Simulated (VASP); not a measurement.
# Ni3O4 (Cmmm) in VASP: single point with PBEsol

Aim: the single point of Ni3O4 with PBEsol.

All numbers are computed with VASP 6.6.1; they aren't measurements. Logs are shortened: lines on timing, memory, paths and dates and some standing lists are left out, and cuts for length are marked.

## 1. The cell of the first run

The structure is orthorhombic, space group Cmmm (No. 65). The conventional cell has a = 6.169 Å, b = 8.020 Å, c = 2.906 Å, α = 90.00°, β = 90.00°, γ = 90.00°. Ni (site symmetry 2/m) has 6 O at 2.03 to 2.12 Å within 2.7 Å. Within 2.5 Å of Ni (site symmetry mmm) lie 6 O at 1.87 to 1.91 Å. Within 2.5 Å of O (site symmetry 2mm) lie 4 Ni at 1.91 to 2.03 Å and 1 O at 2.47 Å. Within 2.5 Å of O (site symmetry m2m) lie 5 Ni at 1.87 to 2.12 Å.

## 2. Single point, PBEsol (volume scaled by 1.10, then relaxed in part)

Input file INCAR:

```
ALGO = Normal
EDIFF = 1E-6
ENCUT = 520
GGA = PS
ISIF = 2
ISMEAR = 0
LASPH = True
LCHARG = False
LREAL = False
LWAVE = False
NBANDS = 36
NELM = 100
PREC = Accurate
SIGMA = 0.1
```

Input file KPOINTS:

```
k-points
0
Gamma
  8 8 12
```

Input file POSCAR:

```
Ni3O4
1.0
    3.0842707504     -4.0099420393      0.0000000000
    3.0842707504      4.0099420393      0.0000000000
    0.0000000000      0.0000000000      2.9056937507
Ni O
3 4
Direct
    0.5000000000      0.0000000000      0.5000000000
    0.0000000000      0.5000000000      0.5000000000
    0.0000000000      0.0000000000      0.0000000000
    0.7994341453      0.7994341453      0.5000000000
    0.2005658547      0.2005658547      0.5000000000
    0.2326058032      0.7673941968      0.0000000000
    0.7673941968      0.2326058032      0.0000000000
```

Potentials or basis: VASP PAW PBE potentials, release 64 (Ni, O).

Started as:

```sh
$ cat potpaw_PBE.64/Ni/POTCAR potpaw_PBE.64/O/POTCAR > POTCAR
$ mpirun -np 1 vasp_std > vasp.out
```

OUTCAR:

```text
EDIFF = 1E-6
   ENCUT = 520
   GGA = PS
   ISIF = 2
   ISMEAR = 0
   LASPH = True
   LREAL = False
   NELM = 100
   PREC = Accurate

 ion  position               nearest neighbor table
   1  0.500  0.000  0.500-   4 2.03   5 2.03   6 2.12   7 2.12   6 2.12   7 2.12   3 2.92   3 2.92
                             3 2.92   3 2.92   2 3.08   2 3.08
   2  0.000  0.500  0.500-   4 2.03   5 2.03   6 2.12   7 2.12   6 2.12   7 2.12   3 2.92   3 2.92
                             3 2.92   3 2.92   1 3.08   1 3.08
   3  0.000  0.000  0.000-   6 1.87   7 1.87   4 1.91   5 1.91   4 1.91   5 1.91   1 2.92   2 2.92
                             1 2.92   2 2.92   2 2.92   2 2.92   1 2.92   1 2.92
   4  0.799  0.799  0.500-   3 1.91   3 1.91   1 2.03   2 2.03
   5  0.201  0.201  0.500-   3 1.91   3 1.91   1 2.03   2 2.03
   6  0.233  0.767  0.000-   3 1.87   2 2.12   1 2.12   1 2.12   2 2.12
   7  0.767  0.233  0.000-   3 1.87   2 2.12   1 2.12   1 2.12   2 2.12

  LATTYP: Found a base centered orthorhombic cell.
 ALAT       =     6.1685415008
 B/A-ratio  =     1.3001264687
 C/A-ratio  =     0.4710503691

  Lattice vectors:

 A1 = (   3.0842707504,  -4.0099420393,   0.0000000000)
 A2 = (   3.0842707504,   4.0099420393,   0.0000000000)
 A3 = (   0.0000000000,   0.0000000000,   2.9056937507)

Analysis of symmetry for initial positions (statically):
=====================================================================
 Subroutine PRICEL returns:
 Original cell was already a primitive cell.

 Routine SETGRP: Setting up the symmetry group for a
 base centered orthorhombic supercell.

 Subroutine GETGRP returns: Found  8 space group operations
 (whereof  8 operations were pure point group operations)
 out of a pool of  8 trial point group operations.

The static configuration has the point symmetry D_2h.

Analysis of symmetry for dynamics (positions and initial velocities):
=====================================================================
 Subroutine PRICEL returns:
 Original cell was already a primitive cell.

 Routine SETGRP: Setting up the symmetry group for a
 base centered orthorhombic supercell.

 Subroutine GETGRP returns: Found  8 space group operations
 (whereof  8 operations were pure point group operations)
 out of a pool of  8 trial point group operations.

The dynamic configuration has the point symmetry D_2h.

 Subroutine INISYM returns: Found  8 space group operations
 (whereof  8 operations are pure point group operations),
 and found     1 'primitive' translations

----------------------------------------------------------------------------------------

                                     Primitive cell

  volume of cell :      71.8738

  direct lattice vectors                    reciprocal lattice vectors
     3.084270750 -4.009942039  0.000000000     0.162112875 -0.124690082  0.000000000
     3.084270750  4.009942039  0.000000000     0.162112875  0.124690082  0.000000000
     0.000000000  0.000000000  2.905693751     0.000000000  0.000000000  0.344151891

  length of vectors
     5.058889327  5.058889327  2.905693751     0.204519439  0.204519439  0.344151891

  position of ions in fractional coordinates (direct lattice)
     0.500000000  1.000000000  0.500000000
     1.000000000  0.500000000  0.500000000
     0.000000000  0.000000000  0.000000000
     0.799434145  0.799434145  0.500000000
     0.200565855  0.200565855  0.500000000
     0.232605803  0.767394197  0.000000000
     0.767394197  0.232605803  0.000000000

  ion indices of the primitive-cell ions
   primitive index   ion index
                 1           1
                 2           2
                 3           3
                 4           4
                 5           5
                 6           6
                 7           7

----------------------------------------------------------------------------------------

 KPOINTS: k-points

Automatic generation of k-mesh.
 Grid dimensions read from file:
 generate k-points for:    8    8   12

 Generating k-lattice:

  Cartesian coordinates                     Fractional coordinates (reciprocal lattice)
     0.020264109 -0.015586260  0.000000000     0.125000000 -0.000000000  0.000000000
     0.020264109  0.015586260  0.000000000    -0.000000000  0.125000000  0.000000000
     0.000000000  0.000000000  0.028679324     0.000000000  0.000000000  0.083333333

  Length of vectors
     0.025564930  0.025564930  0.028679324

  Shift w.r.t. Gamma in fractional coordinates (k-lattice)
     0.000000000  0.000000000  0.000000000

 Subroutine IBZKPT returns following result:
 ===========================================

 Found    147 irreducible k-points:

 Following reciprocal coordinates:
            Coordinates               Weight
  0.000000  0.000000  0.000000      1.000000
  0.125000  0.000000  0.000000      4.000000
  0.250000  0.000000  0.000000      4.000000
  0.375000  0.000000  0.000000      4.000000
  0.500000  0.000000  0.000000      2.000000
  0.125000  0.125000  0.000000      2.000000
[... 16 lines left out ...]
  0.125000  0.000000  0.083333      8.000000
  0.250000  0.000000  0.083333      8.000000
 [... further k-points ...]
   k-points           NKPTS =    147   k-points in BZ     NKDIM =    147   number of bands    NBANDS=     36
   number of dos      NEDOS =    301   number of ions     NIONS =      7
   total plane-waves  NPLWV =  38400
   dimension x,y,z NGX =    40 NGY =   40 NGZ =   24
   dimension x,y,z NGXF=    80 NGYF=   80 NGZF=   48
   ions per type =               3   4
   NGX,Y,Z   is equivalent  to a cutoff of  13.14, 13.14, 13.73 a.u.
   NGXF,Y,Z  is equivalent  to a cutoff of  26.29, 26.29, 27.46 a.u.
 SYSTEM =  unknown system
   PREC   = accura    normal or accurate (medium, high low for compatibility)
   ISTART =      0    job   : 0-new  1-cont  2-samecut
   ICHARG =      2    charge: 1-file 2-atom 10-const
   ISPIN  =      1    spin polarized calculation?
   LNONCOLLINEAR =      F non collinear calculations
   LSORBIT =      F    spin-orbit coupling
   LASPH  =      T    aspherical Exc in radial PAW
   ENCUT  =  520.0 eV  38.22 Ry    6.18 a.u.   9.41  9.41  5.40*2*pi/ulx,y,z
   NELM   =    100;   NELMIN=  2; NELMDL= -5     # of ELM steps
   EDIFF  = 0.1E-05   stopping-criterion for ELM
   LREAL  =      F    real-space projection
   EDIFFG = 0.1E-04   stopping-criterion for IOM
   NSW    =      0    number of steps for IOM
   IBRION =     -1    ionic relax: 0-MD 1-quasi-New 2-CG
   NFREE  =      0    steps in history (QN), initial steepest desc. (CG)
   ISIF   =      2    stress and relaxation
   ISYM   =      2    0-nonsym 1-usesym 2-fastsym
   POTIM  = 0.5000    time-step for ionic-motion
   TEBEG  =    0.0;   TEEND  =   0.0 temperature during run
   PSTRESS=    0.0 pullay stress
   NELECT =      54.0000    total number of electrons
   NUPDOWN=      -1.0000    fix difference up-down
   EMIN   =  10.00;   EMAX   =-10.00  energy-range for DOS
   EFERMI =   0.00;   METHOD = LEGACY
   ISMEAR =     0;   SIGMA  =   0.10  broadening in eV -4-tet -1-fermi 0-gaus
   EFERMI_NEDOS =   21; number of points for ismear=-14 and -15
   IALGO  =     38    algorithm
   IMIX   =      4    mixing-type and parameters
     AMIX     =   0.40;   BMIX     =  1.00
     AMIX_MAG =   1.60;   BMIX_MAG =  1.00
  volume/ion in A,a.u.               =      10.27        69.29
  Fermi-wavevector in a.u.,A,eV,Ry     =   1.488273  2.812428 30.136314  2.214957
  Thomas-Fermi vector in A             =   2.601329
   LORBIT       =      0    0 simple, 1 ext, 2 COOP (PROOUT), +10 PAW based schemes
   GGA     = PS    functional components
   LHFCALC =     F    Hartree Fock is set to
   AEXX    =    0.0000 exact exchange contribution
   IVDW    =     0    specifies the selected vdW correction
   LEPSILON=     F    determine dielectric tensor
   LRPA    =     F    only Hartree local field effects (RPA)
 non-spin polarized calculation
 Gauss-broadening in eV      SIGMA  =   0.10
  energy-cutoff  :      520.00
  volume of cell :       71.87
 maximum number of plane-waves:      1966
 NGX is ok and might be reduce to    40
   NGX = 19   NGY = 19   NGZ = 11

 number of electron      54.0000007 magnetization

 Free energy of the ion-electron system (eV)
  ---------------------------------------------------
  ext. energy  EPLUGINS =         0.00000000
  ---------------------------------------------------
  free energy    TOTEN  =       -43.96682273 eV

  energy without entropy =      -43.94441332  energy(sigma->0) =      -43.95561803

 E-fermi :   5.1771     XC(G=0): -11.6466

 val. band max:        5.1753848787   @ k =  -0.2500   0.2500   0.3333
 cond. band min:       5.1778091599   @ k =   0.5000   0.5000   0.0833
 fundamental gap:      0.0024242812
 Fermi energy:         5.1771327212

 k-point     1 :       0.0000    0.0000    0.0000
  band No.  band energies     occupation
      1     -15.0827      2.00000
      2     -13.4588      2.00000
      3     -13.2910      2.00000
      4     -13.2883      2.00000
      5      -2.7218      2.00000
      6      -1.9359      2.00000
[... 28 lines left out ...]
     35      14.1704      0.00000
     36      14.9430      0.00000

 k-point     2 :       0.1250    0.0000    0.0000
  band No.  band energies     occupation
      1     -15.0540      2.00000
      2     -13.4965      2.00000
      3     -13.3184      2.00000
      4     -13.2663      2.00000
      5      -2.6269      2.00000
      6      -1.8656      2.00000
[... 28 lines left out ...]
     35      14.3219      0.00000
     36      15.0004      0.00000
[... 817 lines left out ...]
     35      14.4788      0.00000
     36      15.0010      0.00000

 k-point    24 :       0.2500    0.0000    0.0833
  band No.  band energies     occupation
      1     -14.9225      2.00000
      2     -13.5819      2.00000
      3     -13.3172      2.00000
      4     -13.2567      2.00000
      5      -2.3105      2.00000
      6      -1.5921      2.00000
[... 28 lines left out ...]
     35      14.5170      0.00000
     36      15.4651      0.00000

 [... further k-points ...]

------------------------ aborting loop because EDIFF is reached ----------------------------------------

  FORCE on cell =-STRESS in cart. coord.  units (eV):
  Direction    XX          YY          ZZ          XY          YZ          ZX
  --------------------------------------------------------------------------------------
  -------------------------------------------------------------------------------------
  Total       -5.7306905     -5.6644295     -5.6878889      0.0000000      0.0000000      0.0000000
  in kB     -127.7459419   -126.2688805   -126.7918269      0.0000000      0.0000000      0.0000000
  external PRESSURE =    -126.9355498 kB  Pullay stress =       0.0000000 kB

 VOLUME and BASIS-vectors are now :
 -----------------------------------------------------------------------------
  energy-cutoff  :      520.00
  volume of cell :       71.87
      direct lattice vectors                 reciprocal lattice vectors
     3.084270750 -4.009942039  0.000000000     0.162112875 -0.124690082  0.000000000
     3.084270750  4.009942039  0.000000000     0.162112875  0.124690082  0.000000000
     0.000000000  0.000000000  2.905693751     0.000000000  0.000000000  0.344151891

 POSITION                                       TOTAL-FORCE (eV/Angst)
 -----------------------------------------------------------------------------------
      1.54214     -2.00497      1.45285         0.000000      0.000000      0.000000
      1.54214      2.00497      1.45285         0.000000      0.000000      0.000000
      0.00000      0.00000      0.00000        -0.000000      0.000000      0.000000
      4.93134      0.00000      1.45285        -0.038850      0.000000      0.000000
      1.23720      0.00000      1.45285         0.038850      0.000000      0.000000
      3.08427      2.14447      0.00000         0.000000     -0.051756     -0.000000
      3.08427     -2.14447      0.00000         0.000000      0.051756      0.000000
 -----------------------------------------------------------------------------------
    total drift:                               -0.000000     -0.000000     -0.000000

  FREE ENERGIE OF THE ION-ELECTRON SYSTEM (eV)
  ---------------------------------------------------
  free  energy   TOTEN  =       -43.9668227331 eV

  energy  without entropy=      -43.9444133232  energy(sigma->0) =      -43.95561803
```

Wall time 9.5 min (1 thread of Intel Xeon Platinum 8259CL at 2.50GHz (Skylake/Cascade Lake), shared host); peak memory 0.4 GiB.

What came out:

```yaml
Free_energy: -43.9668 eV
Pressure: -12.7 GPa
Largest_force: 0.052 eV/Å
Band_gap_on_the_k_mesh: zero (band 27 reaches 5.27 eV, above the bottom of band 28 at 5.00 eV)
```

Forces on the atoms (eV/Å):
```
Ni   0.000  0.000  0.000
Ni   0.000  0.000  0.000
Ni   0.000  0.000  0.000
O   -0.039  0.000  0.000
O    0.039  0.000  0.000
O    0.000 -0.052  0.000
O    0.000  0.052  0.000
```

Stress tensor (GPa, compression positive):
```
-12.77   0.00   0.00
  0.00 -12.63   0.00
  0.00   0.00 -12.68
```

Levels at points of the mesh, in eV from the Fermi level:
| k point | band 24 | band 25 | band 26 | band 27 | band 28 | band 29 | band 30 | band 31 |
| --- | --- | --- | --- | --- | --- | --- | --- | --- |
| (0.00, 0.00, 0.00) | -1.14 | -1.01 | -0.91 | -0.67 | 0.84 | 1.07 | 1.13 | 1.47 |
| (0.50, 0.00, 0.00) | -0.91 | -0.82 | 0.00 | 0.06 | 0.17 | 0.17 | 0.78 | 0.94 |
| (0.50, 0.50, 0.00) | -0.97 | -0.96 | -0.65 | -0.16 | -0.13 | -0.04 | 0.78 | 1.01 |
| (0.00, 0.00, 0.50) | -0.76 | -0.70 | -0.52 | -0.16 | 0.20 | 0.29 | 0.33 | 1.17 |
| (0.50, 0.00, 0.50) | -0.62 | -0.60 | 0.03 | 0.09 | 0.10 | 0.21 | 0.61 | 0.75 |
| (0.50, 0.50, 0.50) | -0.93 | -0.67 | -0.67 | -0.58 | 0.62 | 0.90 | 1.28 | 1.46 |

Caveat: the PAW data sets were made with another functional, which shifts forces and pressure a little; the run has no spin polarisation; semilocal functionals often make such compounds metallic where correlation or magnetic order opens a gap, which also shifts bond lengths. Spin polarisation is off, so any magnetic state and its effect on volume and gap are missing.
